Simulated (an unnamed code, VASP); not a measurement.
# KBr in VASP and in the unnamed code

```xyz
2
Lattice="4.0435 0.0000 0.0000 0.0000 4.0435 0.0000 0.0000 0.0000 4.0435" Properties=species:S:1:pos:R:3 pbc="T T T"
K     0.0000    0.0000    0.0000
Br    2.0217    2.0217    2.0842
```

Change from the starting cell: all Br atoms moved +0.062 Å, as atom 2 along Cartesian [0 0 1].

Alike in both runs: task single point; functional PBEsol; k mesh 6 × 6 × 6; occupations gaussian, width 0.05 eV; no spin polarisation.

|  | VASP | unnamed code |
| --- | --- | --- |
| version | VASP 6.6.1 | unnamed code |
| potentials or method | VASP PAW PBE potentials, release 64 (K_sv, Br) | scalar-relativistic, plane waves, PAW |
| plane-wave cutoff (eV) | 520 | 420 |
| valence electrons in the cell | 16 | 16 |

```csv
,VASP,unnamed code,unnamed code less VASP
gap on the k mesh at the Fermi level (eV),3.71,3.71,+0.002
least direct gap on the mesh (eV),3.97,3.97,+0.002
pressure (GPa),-1.2,-1.2,-0.03
rms of the force components (eV/Å),0.015,0.015,-0.0005
```

VASP's potentials were made for PBE, not for PBEsol. Atom by atom the forces differ by 0.000 eV/Å (rms over components).
